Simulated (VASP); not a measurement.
# GaN (P6_3mc) in VASP: single point with PBE

Aim: the single point of GaN with PBE.

Everything below comes from runs of VASP 6.6.1. Logs are shortened: lines on timing, memory, paths and dates and some standing lists are left out, and cuts for length are marked.

## Step 1: The cell of the first run

Symmetry: P6_3mc, No. 186, hexagonal system. Conventional cell: a = 3.218 Å, b = 3.218 Å, c = 5.243 Å, α = 90.00°, β = 90.00°, γ = 120.00°. Ga (site symmetry 3m) has 4 N at 1.97 to 1.98 Å within 2.6 Å. Ga (site symmetry 3m) has 4 N at 1.97 to 1.98 Å within 2.6 Å. N (site symmetry 3m) has 4 Ga at 1.97 to 1.98 Å within 2.6 Å. N (site symmetry 3m) has 4 Ga at 1.97 to 1.98 Å within 2.6 Å.

## Step 2: Single point, PBE

INCAR

```
SYSTEM = GaN
PREC = Accurate ; ENCUT = 520
EDIFF = 1E-6 ; ISMEAR = 0
SIGMA = 0.02 ; LREAL = Auto
LASPH = .True. ; NELM = 60
ALGO = Normal ; ISIF = 2
LWAVE = .False. ; LCHARG = .False.
GGA = PE ; NBANDS = 186
LUSENCCL = .False.
```

KPOINTS

```
Automatic mesh
0
Gamma
  2 2 2
  0.5 0.5 0.5
```

POSCAR

```
GaN
1.0
    4.8275357019      2.7871790370      5.2431089459
   -4.8275357019      2.7871790370      5.2431089459
    0.0000000001     -5.5743580740      5.2431089459
Ga N
18 18
Direct
    0.3886005038      0.3886005038      0.7219338371
    0.3886005038      0.7219338371      0.3886005038
    0.7219338371      0.0552671704      0.7219338371
    0.3886005038      0.0552671704      0.0552671704
    0.7219338371      0.3886005038      0.3886005038
    0.0552671704      0.7219338371      0.7219338371
    0.7219338371      0.7219338371      0.0552671704
    0.0552671704      0.0552671704      0.3886005038
    0.0552671704      0.3886005038      0.0552671704
    0.4441560593      0.7774893926      0.7774893926
    0.4441560593      0.1108227260      0.4441560593
    0.7774893926      0.4441560593      0.7774893926
    0.4441560593      0.4441560593      0.1108227260
    0.7774893926      0.7774893926      0.4441560593
    0.1108227260      0.1108227260      0.7774893926
    0.7774893926      0.1108227260      0.1108227260
    0.1108227260      0.4441560593      0.4441560593
    0.1108227260      0.7774893926      0.1108227260
    0.5141772740      0.5141772740      0.8475106074
    0.5141772740      0.8475106074      0.5141772740
    0.8475106074      0.1808439407      0.8475106074
    0.5141772740      0.1808439407      0.1808439407
    0.8475106074      0.5141772740      0.5141772740
    0.1808439407      0.8475106074      0.8475106074
    0.8475106074      0.8475106074      0.1808439407
    0.1808439407      0.1808439407      0.5141772740
    0.1808439407      0.5141772740      0.1808439407
    0.2363994962      0.5697328296      0.5697328296
    0.2363994962      0.9030661629      0.2363994962
    0.5697328296      0.2363994962      0.5697328296
    0.2363994962      0.2363994962      0.9030661629
    0.5697328296      0.5697328296      0.2363994962
    0.9030661629      0.9030661629      0.5697328296
    0.5697328296      0.9030661629      0.9030661629
    0.9030661629      0.2363994962      0.2363994962
    0.9030661629      0.5697328296      0.9030661629
```

Potentials or basis: VASP PAW PBE potentials, release 64 (Ga_d, N).

The run is started by

```console
cat potpaw_PBE.64/Ga_d/POTCAR potpaw_PBE.64/N/POTCAR > POTCAR
mpirun -np 1 vasp_std > vasp.out
```

OUTCAR:

```text
SYSTEM = GaN
   PREC = Accurate
   ENCUT = 520
   EDIFF = 1E-6
   ISMEAR = 0
   LREAL = Auto
   LASPH = .True.
   NELM = 60
   ISIF = 2
   GGA = PE

 ion  position               nearest neighbor table
   1  0.389  0.389  0.722-  30 1.97  28 1.97  31 1.97  19 1.98
   2  0.389  0.722  0.389-  32 1.97  28 1.97  29 1.97  20 1.98
   3  0.722  0.055  0.722-  33 1.97  34 1.97  30 1.97  21 1.98
   4  0.389  0.055  0.055-  34 1.97  29 1.97  31 1.97  22 1.98
   5  0.722  0.389  0.389-  30 1.97  32 1.97  35 1.97  23 1.98
   6  0.055  0.722  0.722-  28 1.97  36 1.97  33 1.97  24 1.98
[... 28 lines left out ...]
  35  0.903  0.236  0.236-   9 1.97   8 1.97   5 1.97  16 1.98
  36  0.903  0.570  0.903-   7 1.97   6 1.97   9 1.97  12 1.98

  LATTYP: Found a trigonal (rhomboedric) cell.
 ALAT       =     7.6526896812
 COS(alpha) =     0.2041104941

  Lattice vectors:

 A1 = (   4.8275357019,   2.7871790370,   5.2431089459)
 A2 = (  -4.8275357019,   2.7871790370,   5.2431089459)
 A3 = (   0.0000000001,  -5.5743580740,   5.2431089459)

Analysis of symmetry for initial positions (statically):
=====================================================================
 Subroutine PRICEL returns following result:

  LATTYP: Found a hexagonal cell.
 ALAT       =     3.2183571352
 C/A-ratio  =     1.6291258941

  Lattice vectors:

 A1 = (  -1.6091785676,  -2.7871790376,   0.0000000000)
 A2 = (   3.2183571348,   0.0000000003,   0.0000000005)
 A3 = (   0.0000000005,   0.0000000008,   5.2431089454)

   9 primitive cells build up your supercell.

 Routine SETGRP: Setting up the symmetry group for a
 trigonal (rhombohedral) supercell.

 Subroutine GETGRP returns: Found  6 space group operations
 (whereof  6 operations were pure point group operations)
 out of a pool of 12 trial point group operations.

The static configuration has the point symmetry C_3v.

Analysis of symmetry for dynamics (positions and initial velocities):
=====================================================================
 Subroutine PRICEL returns following result:

  LATTYP: Found a hexagonal cell.
 ALAT       =     3.2183571352
 C/A-ratio  =     1.6291258941

  Lattice vectors:

 A1 = (  -1.6091785676,  -2.7871790376,   0.0000000000)
 A2 = (   3.2183571348,   0.0000000003,   0.0000000005)
 A3 = (   0.0000000005,   0.0000000008,   5.2431089454)

   9 primitive cells build up your supercell.

 Routine SETGRP: Setting up the symmetry group for a
 trigonal (rhombohedral) supercell.

 Subroutine GETGRP returns: Found  6 space group operations
[... 96 lines left out ...]
   NUPDOWN=      -1.0000    fix difference up-down
   EMIN   =  10.00;   EMAX   =-10.00  energy-range for DOS
   EFERMI =   0.00;   METHOD = LEGACY
   ISMEAR =     0;   SIGMA  =   0.02  broadening in eV -4-tet -1-fermi 0-gaus
   EFERMI_NEDOS =   21; number of points for ismear=-14 and -15
   IALGO  =     38    algorithm
   IMIX   =      4    mixing-type and parameters
     AMIX     =   0.40;   BMIX     =  1.00
     AMIX_MAG =   1.60;   BMIX_MAG =  1.00
  volume/ion in A,a.u.               =      11.76        79.35
  Fermi-wavevector in a.u.,A,eV,Ry     =   1.497544  2.829948 30.512954  2.242639
  Thomas-Fermi vector in A             =   2.609418
   LORBIT       =      0    0 simple, 1 ext, 2 COOP (PROOUT), +10 PAW based schemes
   GGA     = PE    functional components
   LHFCALC =     F    Hartree Fock is set to
   AEXX    =    0.0000 exact exchange contribution
   IVDW    =     0    specifies the selected vdW correction
   LEPSILON=     F    determine dielectric tensor
   LRPA    =     F    only Hartree local field effects (RPA)
 non-spin polarized calculation
 Gauss-broadening in eV      SIGMA  =   0.02
  energy-cutoff  :      520.00
  volume of cell :      423.28
 maximum number of plane-waves:     11401
 NGX is ok and might be reduce to    60

 number of electron     324.0000136 magnetization

 Free energy of the ion-electron system (eV)
  ---------------------------------------------------
  ext. energy  EPLUGINS =         0.00000000
  ---------------------------------------------------
  free energy    TOTEN  =      -218.94661485 eV

  energy without entropy =     -218.94661485  energy(sigma->0) =     -218.94661485

 E-fermi :   4.9494     XC(G=0): -11.5149

 val. band max:        4.8588421239   @ k =   0.2500   0.2500   0.2500
 cond. band min:       7.9483794505   @ k =   0.2500   0.2500   0.2500
 fundamental gap:      3.0895373265
 Fermi energy:         4.9494332278

 k-point     1 :       0.2500    0.2500    0.2500
  band No.  band energies     occupation
      1     -10.5609      2.00000
      2     -10.0558      2.00000
      3     -10.0558      2.00000
      4     -10.0558      2.00000
      5      -9.9643      2.00000
      6      -9.8950      2.00000
[... 166 lines left out ...]
    173      10.1308      0.00000
    174      10.6025      0.00000

 k-point     2 :      -0.2500    0.2500    0.2500
  band No.  band energies     occupation
      1     -10.4705      2.00000
      2     -10.1574      2.00000
      3     -10.0653      2.00000
      4     -10.0653      2.00000
      5      -9.9875      2.00000
      6      -9.8924      2.00000
[... 166 lines left out ...]
    173      10.6356      0.00000
    174      10.6356      0.00000
 [bands above 174 left out]

------------------------ aborting loop because EDIFF is reached ----------------------------------------

  FORCE on cell =-STRESS in cart. coord.  units (eV):
  Direction    XX          YY          ZZ          XY          YZ          ZX
  --------------------------------------------------------------------------------------
  -------------------------------------------------------------------------------------
  Total        0.2518986      0.2518986      0.1922081     -0.0000000     -0.0000000      0.0000000
  in kB        0.9534672      0.9534672      0.7275313     -0.0000000     -0.0000000      0.0000000
  external PRESSURE =       0.8781553 kB  Pullay stress =       0.0000000 kB

 VOLUME and BASIS-vectors are now :
 -----------------------------------------------------------------------------
  energy-cutoff  :      520.00
  volume of cell :      423.28
      direct lattice vectors                 reciprocal lattice vectors
     4.827535702  2.787179037  5.243108946     0.103572512  0.059797618  0.063575512
    -4.827535702  2.787179037  5.243108946    -0.103572512  0.059797618  0.063575512
     0.000000000 -5.574358074  5.243108946     0.000000000 -0.119595236  0.063575512

 POSITION                                       TOTAL-FORCE (eV/Angst)
 -----------------------------------------------------------------------------------
      0.00000     -1.85812      7.86013         0.000000      0.000000      0.000647
     -1.60918      0.92906      7.86013         0.000000      0.000000      0.000647
      3.21836     -1.85812      7.86013         0.000000      0.000000      0.000647
      1.60918      0.92906      2.61702         0.000000      0.000000      0.000647
      1.60918      0.92906      7.86013         0.000000      0.000000      0.000647
     -3.21836     -1.85812      7.86013         0.000000      0.000000      0.000647
[... 28 lines left out ...]
      3.21836      1.85812      7.21381        -0.000000      0.000000     -0.001847
      1.60918     -0.92906     12.45692        -0.000000      0.000000     -0.001847
 -----------------------------------------------------------------------------------
    total drift:                                0.000000      0.000004     -0.001005

  FREE ENERGIE OF THE ION-ELECTRON SYSTEM (eV)
  ---------------------------------------------------
  free  energy   TOTEN  =      -218.9466148519 eV

  energy  without entropy=     -218.9466148518  energy(sigma->0) =     -218.94661485
```

stdout:

```text
Offloading initialized ...    1 GPUs detected
 POSCAR found type information on POSCAR GaN
 POSCAR found :  2 types and      36 ions
 scaLAPACK will be used selectively (only on CPU)
 LDA part: xc-table for (Slater+PW92), standard interpolation
 POSCAR, INCAR and KPOINTS ok, starting setup
 FFT: planning ... GRIDC
 FFT: planning ... GRID_SOFT
 FFT: planning ... GRID
 WAVECAR not read
 entering main loop
```

It took 2.6 min on 1 × NVIDIA H100 80GB with 1 thread of AMD EPYC 7R13 (Zen 3), shared host; peak memory 1.5 GiB.

What came out:

```
Free energy            : -218.9466 eV
Pressure               : 0.1 GPa
Band gap on the k mesh : 3.09 eV
```

Caveat: a shifted mesh leaves out Γ, where band edges can lie.
